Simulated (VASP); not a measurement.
A run of VASP 6.6.1:

INCAR

```
SYSTEM = Zn27Se27O
  PREC = Accurate
  ENCUT = 520
  EDIFF = 1E-6
  ISMEAR = -1
  SIGMA = 0.01
  LREAL = Auto
  LASPH = .True.
  NELM = 120
  ALGO = Normal
  ISIF = 2
  LWAVE = .False.
  LCHARG = .False.
  GGA = PE
  NELECT = 494.0
  NBANDS = 279
  GGA_COMPAT = .False.
```

The input KPOINTS:

```
Automatic mesh
0
Gamma
  1 1 1
  0.25 0.25 0.25
```

The input POSCAR:

```
Zn27Se27O
1.0
    0.0000000000      8.4973275000      8.4973275000
    8.4973275000      0.0000000000      8.4973275000
    8.4973275000      8.4973275000      0.0000000000
Zn Se O
27 27 1
Direct
   -0.0002243058      0.0050839514      0.0014157392
   -0.0020578235      0.0046775883      0.3318924685
   -0.0084040541      0.0355242281      0.6582796768
    0.0007419392      0.3364467828      0.0011885502
   -0.0034350212      0.3401972561      0.3339183408
    0.0001203908      0.3426341988      0.6664231783
    0.0214691031      0.6544297604      0.0046877092
   -0.0046842963      0.6708458630      0.3281203414
   -0.0135830354      0.6676564485      0.6529238163
    0.3367069234      0.0005653542      0.0031882966
    0.3310444960     -0.0034087776      0.3422052993
    0.3349689064      0.0050073979      0.6662143480
    0.3410374026      0.3239028389      0.0074980634
    0.3322353411      0.3372560961      0.3342040777
    0.3347749631      0.3364372504      0.6671707663
    0.3385969883      0.6702672693      0.0050528240
    0.3301142036      0.6702788024      0.3401338244
    0.3386354710      0.6541245468      0.6880519199
    0.6755539904     -0.0033593503     -0.0023430308
    0.6654467537      0.0033111587      0.3319051784
    0.6653655517      0.0046681736      0.6644004247
    0.6677723673      0.3372599797     -0.0013343607
    0.6657576750      0.3376766401      0.3322251614
    0.6677179972      0.3401758376      0.6628578809
    0.6735581864      0.6702625620     -0.0033484057
    0.6600624137      0.6747250238      0.3265780329
    0.6619149374      0.6707797246      0.6616369676
    0.0862652405      0.0865828697      0.0819515312
    0.0805376749      0.0928721413      0.4111138473
    0.0845512310      0.0923465054      0.7509854716
    0.0907432955      0.4080051640      0.0880344438
    0.0817986008      0.4211926044      0.4164738266
    0.0841379245      0.4235693517      0.7505410966
    0.0887080673      0.7558465294      0.0810853177
    0.0800768242      0.7549139421      0.4060243647
    0.0411973059      0.7979358216      0.7075437542
    0.4242761033      0.0743052448      0.0908656280
    0.4150984530      0.0867611022      0.4172454810
    0.4154414432      0.0865573323      0.7527523212
    0.4178726194      0.4193630880      0.0842970334
    0.4153362337      0.4195588554      0.4179978940
    0.4217734341      0.4078350517      0.7571895987
    0.4226135217      0.7506501897      0.0891445575
    0.4086074122      0.7466532271      0.4342251137
    0.4148364883      0.7557719177      0.7551418372
    0.7507879978      0.0867715761      0.0815455801
    0.7481331042      0.0874310188      0.4146116529
    0.7445397391      0.0928370714      0.7470912472
    0.7515550036      0.4195568548      0.0817754759
    0.7470991321      0.4239902487      0.4134610558
    0.7501512093      0.4211409411      0.7482030674
    0.7676887821      0.7467023014      0.0750565398
    0.7456320826      0.7536423658      0.4119980076
    0.7395634686      0.7549020560      0.7465803807
    0.1488290289      0.6712481071      0.8149930669
```

Potentials or basis: VASP PAW PBE potentials, release 64 (Zn, Se, O).

The run is started by

```console
$ cat potpaw_PBE.64/Zn/POTCAR potpaw_PBE.64/Se/POTCAR potpaw_PBE.64/O/POTCAR > POTCAR
$ mpirun -np 1 vasp_std > vasp.out
```

Hardware: 1 thread of AMD EPYC 7R43 64-Core Processor (Zen 3), on a shared host.

Task: How long does it take, and how much memory?

Result: It took 2.1 h on 1 thread of AMD EPYC 7R43 64-Core Processor (Zen 3) (shared host), peak memory 1.9 GiB. Counts: scf iterations 20, k points 4.
